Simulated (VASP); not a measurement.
# CaS (Fm-3m) in VASP: notebook

CaS is run at these levels: PBEsol; tasks: single point.

Everything below comes from runs of VASP 6.6.1. Logs are shortened: lines on timing, memory, paths and dates and some standing lists are left out, and cuts for length are marked.

**1. The cell of the first run**

It takes space group Fm-3m (No. 225, cubic). The conventional cell has a = 5.480 Å, b = 5.480 Å, c = 5.480 Å, α = 90.00°, β = 90.00°, γ = 90.00°. Within 3.6 Å of Ca (site symmetry m-3m) lie 6 S at 2.74 Å. Within 3.6 Å of S (site symmetry m-3m) lie 6 Ca at 2.74 Å.

**2. Single point, PBEsol (20.57 Å³/atom)**

INCAR reads:

```
  PREC = Accurate
  ENCUT = 500
  EDIFF = 1E-6
  ISMEAR = 0
  SIGMA = 0.05
  LREAL = F
  LASPH = T
  NELM = 120
  ALGO = Normal
  ISIF = 2
  LWAVE = F
  LCHARG = T
  GGA = PS
  LELF = T
  LVHAR = T
  NBANDS = 15
  GGA_COMPAT = F
```

KPOINTS reads:

```
regular mesh
0
Gamma
  10 10 10
```

POSCAR reads:

```
CaS
1.0
    0.0000000000      2.7399634144      2.7399634144
    2.7399634144      0.0000000000      2.7399634144
    2.7399634144      2.7399634144      0.0000000000
Ca S
1 1
Direct
    0.0000000000      0.0000000000      0.0000000000
    0.5000000000      0.5000000000      0.5000000000
```

Potentials or basis: VASP PAW PBE potentials, release 64 (Ca_sv, S).

On the command line:

```sh
$ cat potpaw_PBE.64/Ca_sv/POTCAR potpaw_PBE.64/S/POTCAR > POTCAR
$ mpirun -np 1 vasp_std > vasp.out
```

OUTCAR:

```text
PREC = Accurate
   ENCUT = 500
   EDIFF = 1E-6
   ISMEAR = 0
   LREAL = F
   LASPH = T
   NELM = 120
   ISIF = 2
   GGA = PS

 ion  position               nearest neighbor table
   1  0.000  0.000  0.000-   2 2.74   2 2.74   2 2.74   2 2.74   2 2.74   2 2.74
   2  0.500  0.500  0.500-   1 2.74   1 2.74   1 2.74   1 2.74   1 2.74   1 2.74

  LATTYP: Found a face centered cubic cell.
 ALAT       =     5.4799268288

  Lattice vectors:

 A1 = (   0.0000000000,   2.7399634144,   2.7399634144)
 A2 = (   2.7399634144,   0.0000000000,   2.7399634144)
 A3 = (   2.7399634144,   2.7399634144,   0.0000000000)

Analysis of symmetry for initial positions (statically):
=====================================================================
 Subroutine PRICEL returns:
 Original cell was already a primitive cell.

 Routine SETGRP: Setting up the symmetry group for a
 face centered cubic supercell.

 Subroutine GETGRP returns: Found 48 space group operations
 (whereof 48 operations were pure point group operations)
 out of a pool of 48 trial point group operations.

The static configuration has the point symmetry O_h .

Analysis of symmetry for dynamics (positions and initial velocities):
=====================================================================
 Subroutine PRICEL returns:
 Original cell was already a primitive cell.

 Routine SETGRP: Setting up the symmetry group for a
 face centered cubic supercell.

 Subroutine GETGRP returns: Found 48 space group operations
 (whereof 48 operations were pure point group operations)
 out of a pool of 48 trial point group operations.

The dynamic configuration has the point symmetry O_h .

 Subroutine INISYM returns: Found 48 space group operations
 (whereof 48 operations are pure point group operations),
 and found     1 'primitive' translations

----------------------------------------------------------------------------------------

                                     Primitive cell

  volume of cell :      41.1400

  direct lattice vectors                    reciprocal lattice vectors
     0.000000000  2.739963414  2.739963414    -0.182484188  0.182484188  0.182484188
     2.739963414  0.000000000  2.739963414     0.182484188 -0.182484188  0.182484188
     2.739963414  2.739963414  0.000000000     0.182484188  0.182484188 -0.182484188

  length of vectors
     3.874893421  3.874893421  3.874893421     0.316071886  0.316071886  0.316071886

  position of ions in fractional coordinates (direct lattice)
     0.000000000  0.000000000  0.000000000
     0.500000000  0.500000000  0.500000000

  ion indices of the primitive-cell ions
   primitive index   ion index
                 1           1
                 2           2

----------------------------------------------------------------------------------------

 KPOINTS: regular mesh

Automatic generation of k-mesh.
 Grid dimensions read from file:
 generate k-points for:   10   10   10

 Generating k-lattice:

  Cartesian coordinates                     Fractional coordinates (reciprocal lattice)
    -0.018248419  0.018248419  0.018248419     0.100000000  0.000000000  0.000000000
     0.018248419 -0.018248419  0.018248419     0.000000000  0.100000000  0.000000000
     0.018248419  0.018248419 -0.018248419     0.000000000  0.000000000  0.100000000

  Length of vectors
     0.031607189  0.031607189  0.031607189

  Shift w.r.t. Gamma in fractional coordinates (k-lattice)
     0.000000000  0.000000000  0.000000000

 Subroutine IBZKPT returns following result:
 ===========================================

 Found     47 irreducible k-points:

 Following reciprocal coordinates:
            Coordinates               Weight
  0.000000  0.000000  0.000000      1.000000
  0.100000  0.000000  0.000000      8.000000
  0.200000  0.000000  0.000000      8.000000
  0.300000  0.000000  0.000000      8.000000
  0.400000  0.000000  0.000000      8.000000
  0.500000  0.000000  0.000000      4.000000
[... 16 lines left out ...]
  0.300000  0.300000  0.000000      6.000000
  0.400000  0.300000  0.000000     24.000000
 [... further k-points ...]
   k-points           NKPTS =     47   k-points in BZ     NKDIM =     47   number of bands    NBANDS=     15
   number of dos      NEDOS =    301   number of ions     NIONS =      2
   total plane-waves  NPLWV =  21952
   dimension x,y,z NGX =    28 NGY =   28 NGZ =   28
   dimension x,y,z NGXF=    56 NGYF=   56 NGZF=   56
   ions per type =               1   1
   NGX,Y,Z   is equivalent  to a cutoff of  12.01, 12.01, 12.01 a.u.
   NGXF,Y,Z  is equivalent  to a cutoff of  24.03, 24.03, 24.03 a.u.
 SYSTEM =  unknown system
   PREC   = accura    normal or accurate (medium, high low for compatibility)
   ISTART =      0    job   : 0-new  1-cont  2-samecut
   ICHARG =      2    charge: 1-file 2-atom 10-const
   ISPIN  =      1    spin polarized calculation?
   LNONCOLLINEAR =      F non collinear calculations
   LSORBIT =      F    spin-orbit coupling
   LASPH  =      T    aspherical Exc in radial PAW
   ENCUT  =  500.0 eV  36.75 Ry    6.06 a.u.   7.06  7.06  7.06*2*pi/ulx,y,z
   NELM   =    120;   NELMIN=  2; NELMDL= -5     # of ELM steps
   EDIFF  = 0.1E-05   stopping-criterion for ELM
   LREAL  =      F    real-space projection
   EDIFFG = 0.1E-04   stopping-criterion for IOM
   NSW    =      0    number of steps for IOM
   IBRION =     -1    ionic relax: 0-MD 1-quasi-New 2-CG
   NFREE  =      0    steps in history (QN), initial steepest desc. (CG)
   ISIF   =      2    stress and relaxation
   ISYM   =      2    0-nonsym 1-usesym 2-fastsym
   POTIM  = 0.5000    time-step for ionic-motion
   TEBEG  =    0.0;   TEEND  =   0.0 temperature during run
   PSTRESS=    0.0 pullay stress
   NELECT =      16.0000    total number of electrons
   NUPDOWN=      -1.0000    fix difference up-down
   EMIN   =  10.00;   EMAX   =-10.00  energy-range for DOS
   EFERMI =   0.00;   METHOD = LEGACY
   ISMEAR =     0;   SIGMA  =   0.05  broadening in eV -4-tet -1-fermi 0-gaus
   EFERMI_NEDOS =   21; number of points for ismear=-14 and -15
   IALGO  =     38    algorithm
   IMIX   =      4    mixing-type and parameters
     AMIX     =   0.40;   BMIX     =  1.00
     AMIX_MAG =   1.60;   BMIX_MAG =  1.00
  volume/ion in A,a.u.               =      20.57       138.81
  Fermi-wavevector in a.u.,A,eV,Ry     =   1.194978  2.258182 19.428758  1.427973
  Thomas-Fermi vector in A             =   2.330955
   LORBIT       =      0    0 simple, 1 ext, 2 COOP (PROOUT), +10 PAW based schemes
   GGA     = PS    functional components
   LHFCALC =     F    Hartree Fock is set to
   AEXX    =    0.0000 exact exchange contribution
   IVDW    =     0    specifies the selected vdW correction
   LEPSILON=     F    determine dielectric tensor
   LRPA    =     F    only Hartree local field effects (RPA)
 non-spin polarized calculation
 Gauss-broadening in eV      SIGMA  =   0.05
  energy-cutoff  :      500.00
  volume of cell :       41.14
 maximum number of plane-waves:      1056
   NGX = 15   NGY = 15   NGZ = 15

 number of electron      15.9999995 magnetization

 Free energy of the ion-electron system (eV)
  ---------------------------------------------------
  ext. energy  EPLUGINS =         0.00000000
  ---------------------------------------------------
  free energy    TOTEN  =       -10.84696835 eV

  energy without entropy =      -10.84696835  energy(sigma->0) =      -10.84696835

 E-fermi :   3.7383     XC(G=0): -10.0188

 val. band max:        3.5283392429   @ k =   0.0000   0.0000   0.0000
 cond. band min:       5.4404007302   @ k =   0.5000   0.5000   0.0000
 fundamental gap:      1.9120614873
 Fermi energy:         3.7382542453

 k-point     1 :       0.0000    0.0000    0.0000
  band No.  band energies     occupation
      1     -35.0976      2.00000
      2     -16.1745      2.00000
      3     -16.1745      2.00000
      4     -16.1745      2.00000
      5      -8.2163      2.00000
      6       3.5283      2.00000
      7       3.5283      2.00000
      8       3.5283      2.00000
      9       7.5435      0.00000
     10       7.5435      0.00000
     11       7.5435      0.00000
     12       8.2569      0.00000
     13       8.2813      0.00000
     14       8.2813      0.00000
     15      14.4103      0.00000

 k-point     2 :       0.1000    0.0000    0.0000
  band No.  band energies     occupation
      1     -35.0955      2.00000
      2     -16.2041      2.00000
      3     -16.1765      2.00000
      4     -16.1765      2.00000
      5      -8.1205      2.00000
      6       3.0098      2.00000
      7       3.3302      2.00000
      8       3.3302      2.00000
      9       7.5935      0.00000
     10       7.7222      0.00000
     11       7.7222      0.00000
     12       8.6116      0.00000
     13       8.6116      0.00000
     14       8.7760      0.00000
     15      14.6921      0.00000

 k-point     3 :       0.2000    0.0000    0.0000
  band No.  band energies     occupation
      1     -35.0900      2.00000
      2     -16.2801      2.00000
      3     -16.1817      2.00000
      4     -16.1817      2.00000
      5      -7.8610      2.00000
      6       1.9621      2.00000
      7       2.9004      2.00000
      8       2.9004      2.00000
      9       7.6718      0.00000
     10       8.1847      0.00000
     11       8.1847      0.00000
     12       9.4776      0.00000
     13       9.4776      0.00000
     14       9.9188      0.00000
     15      14.7443      0.00000
[... 343 lines left out ...]
 k-point    23 :       0.3000    0.3000    0.0000
  band No.  band energies     occupation
      1     -35.0787      2.00000
      2     -16.3321      2.00000
      3     -16.2275      2.00000
      4     -16.2275      2.00000
      5      -7.5616      2.00000
      6       0.9944      2.00000
      7       2.7949      2.00000
      8       2.7949      2.00000
      9       6.0047      0.00000
     10       8.9104      0.00000
     11       9.4681      0.00000
     12      10.1603      0.00000
     13      10.1603      0.00000
     14      12.9530      0.00000
     15      13.6225      0.00000

 k-point    24 :       0.4000    0.3000    0.0000
  band No.  band energies     occupation
      1     -35.0744      2.00000
      2     -16.3605      2.00000
      3     -16.2435      2.00000
      4     -16.2358      2.00000
      5      -7.4518      2.00000
      6       0.8811      2.00000
      7       2.4563      2.00000
      8       2.6400      2.00000
      9       6.0811      0.00000
     10       9.2700      0.00000
     11      10.0184      0.00000
     12      10.4793      0.00000
     13      10.4925      0.00000
     14      11.9010      0.00000
     15      13.7465      0.00000

 [... further k-points ...]

------------------------ aborting loop because EDIFF is reached ----------------------------------------

  FORCE on cell =-STRESS in cart. coord.  units (eV):
  Direction    XX          YY          ZZ          XY          YZ          ZX
  --------------------------------------------------------------------------------------
  -------------------------------------------------------------------------------------
  Total        1.6220357      1.6220357      1.6220357      0.0000000      0.0000000     -0.0000000
  in kB       63.1693941     63.1693941     63.1693941      0.0000000      0.0000000     -0.0000000
  external PRESSURE =      63.1693941 kB  Pullay stress =       0.0000000 kB

 VOLUME and BASIS-vectors are now :
 -----------------------------------------------------------------------------
  energy-cutoff  :      500.00
  volume of cell :       41.14
      direct lattice vectors                 reciprocal lattice vectors
     0.000000000  2.739963414  2.739963414    -0.182484188  0.182484188  0.182484188
     2.739963414  0.000000000  2.739963414     0.182484188 -0.182484188  0.182484188
     2.739963414  2.739963414  0.000000000     0.182484188  0.182484188 -0.182484188

 POSITION                                       TOTAL-FORCE (eV/Angst)
 -----------------------------------------------------------------------------------
      0.00000      0.00000      0.00000         0.000000      0.000000     -0.000000
      2.73996      2.73996      2.73996        -0.000000     -0.000000      0.000000
 -----------------------------------------------------------------------------------
    total drift:                                0.000000      0.000000      0.000000

  FREE ENERGIE OF THE ION-ELECTRON SYSTEM (eV)
  ---------------------------------------------------
  free  energy   TOTEN  =       -10.8469683456 eV

  energy  without entropy=      -10.8469683455  energy(sigma->0) =      -10.84696835
```

It took 34 s on 1 thread of Intel Xeon Platinum 8375C at 2.90GHz (Ice Lake), shared host; peak memory 0.17 GiB.

What came out:

- Free energy: -10.8470 eV
- Pressure: 6.3 GPa
- Band gap on the k mesh: 1.91 eV (least direct gap 2.81 eV)

Caveat: the cell stands under pressure; the PAW data sets were made with another functional, which shifts forces and pressure a little. A k mesh can miss the band edges.

**3. Single point, PBEsol (21.17 Å³/atom)**

This run uses another cell than the first one, of 21.17 Å³/atom.

INCAR reads:

```
PREC     = Accurate       # precision mode
ENCUT    = 500            # plane-wave cutoff, eV
EDIFF    = 1E-6           # SCF threshold, eV
ISMEAR   = 0              # smearing method
SIGMA    = 0.05           # smearing width, eV
LREAL    = F              # projectors in reciprocal space
LASPH    = T              # aspherical terms in the spheres
NELM     = 120            # most SCF steps
ALGO     = Normal         # electronic algorithm
ISIF     = 2              # what is computed and relaxed
LWAVE    = F              # write WAVECAR
LCHARG   = F              # write CHGCAR
GGA      = PS             # functional
NBANDS   = 15             # bands
GGA_COMPAT= F
```

KPOINTS is that of step 2.

POSCAR reads:

```
CaS
1.0
    0.0000000000      2.7661746516      2.7661746516
    2.7661746516      0.0000000000      2.7661746516
    2.7661746516      2.7661746516      0.0000000000
Ca S
1 1
Direct
    0.0000000000      0.0000000000      0.0000000000
    0.5000000000      0.5000000000      0.5000000000
```

Potentials or basis: VASP PAW PBE potentials, release 64 (Ca_sv, S).

On the command line:

```sh
$ cat potpaw_PBE.64/Ca_sv/POTCAR potpaw_PBE.64/S/POTCAR > POTCAR
$ mpirun -np 1 vasp_std > vasp.out
```

It took 39 s on 1 thread of Intel Xeon Platinum 8375C at 2.90GHz (Ice Lake), shared host; peak memory 0.18 GiB.

Results (log left out):

```
Free energy            : -10.8856 eV
Pressure               : 4.0 GPa
Band gap on the k mesh : 2.00 eV (least direct gap 2.88 eV)
```

Levels at points of the mesh, in eV from the valence-band top:
```tsv
k point	band 6	band 7	band 8	band 9	band 10	band 11
(0.00, 0.00, 0.00)	0.00	0.00	0.00	4.04	4.04	4.04
(0.50, 0.00, 0.00)	-3.48	-1.37	-1.37	5.22	6.30	6.42
(0.50, 0.50, 0.00)	-2.50	-0.88	-0.88	2.00	5.73	6.32
```

Caveat: the cell stands under pressure; the PAW data sets were made with another functional, which shifts forces and pressure a little. A k mesh can miss the band edges.
